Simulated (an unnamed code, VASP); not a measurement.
**One calculation of Co, two programs**

Contents of INCAR:

```
PREC = Accurate ; ENCUT = 600
EDIFF = 1E-6 ; ISMEAR = 0
SIGMA = 0.1 ; LREAL = F
LASPH = T ; NELM = 100
ALGO = Fast ; ISIF = 3
LWAVE = F ; LCHARG = F
GGA = PE ; IBRION = 2
NSW = 100 ; EDIFFG = -0.01
```

Contents of KPOINTS:

```
regular mesh
0
Gamma
  21 21 6
```

POSCAR

```
Co
1.0
    2.4308976727      0.0000000000      0.0000000000
   -1.2154488364      2.1052191386      0.0000000000
    0.0000000000      0.0000000000      8.3860746888
Co
4
Direct
    0.3333333333      0.6666666667      0.1164308726
    0.6666666667      0.3333333333      0.6164308726
    0.3333333333      0.6666666667      0.3835691274
    0.6666666667      0.3333333333      0.8835691274
```

Input for the unnamed code:

```yaml
crystal:
  lattice:
    - [2.4308976727, 0.0, 0.0]
    - [-1.2154488364, 2.1052191386, 0.0]
    - [0.0, 0.0, 8.3860746888]
  atoms:
    - { symbol: Co, position: [0.3333333333, 0.6666666667, 0.1164308726] }
    - { symbol: Co, position: [0.6666666667, 0.3333333333, 0.6164308726] }
    - { symbol: Co, position: [0.3333333333, 0.6666666667, 0.3835691274] }
    - { symbol: Co, position: [0.6666666667, 0.3333333333, 0.8835691274] }
basis:
  ecutwfc: 420
kpoints:
  mp_grid: { grid: [21, 21, 6] }
hamiltonian:
  xc: pbe
scf:
  occupations: { method: gaussian, width: 0.1 }
output:
  forces: true
  stress: true
  eigenvalues: true
relax:
  adjacent_minimum: "off"
  f_tol: 0.01
  max_steps: 80
  cell: { stress_tol: 0.05 }
```

Alike in both runs: task relaxation of cell and atoms; functional PBE; k mesh 21 × 21 × 6; occupations gaussian, width 0.1 eV; no spin polarisation.

```csv
,VASP,unnamed code
version,VASP 6.6.1,unnamed code
potentials or method,"VASP PAW PBE potentials, release 64 (Co)","scalar-relativistic, plane waves, PAW"
plane-wave cutoff (eV),600,420
valence electrons in the cell,36,68
```

```csv
,VASP,unnamed code,unnamed code less VASP
"gap on the k mesh at the Fermi level, each at its own relaxed structure (eV)",none,none,-
relaxed volume (Å³/atom),10.67,10.72,+0.046
relaxed length of the cell vector where the two differ most in proportion (Å),8.374,8.391,+0.0175
```

A gap of «none» marks a metal or a gap that the smearing closes. VASP's potentials hold 36 valence electrons a cell and the unnamed code's 68, so a difference there can come from the potentials and not from the codes.

Noted on VASP's run: too few bands were computed for a metal, which touches its energy and stress.
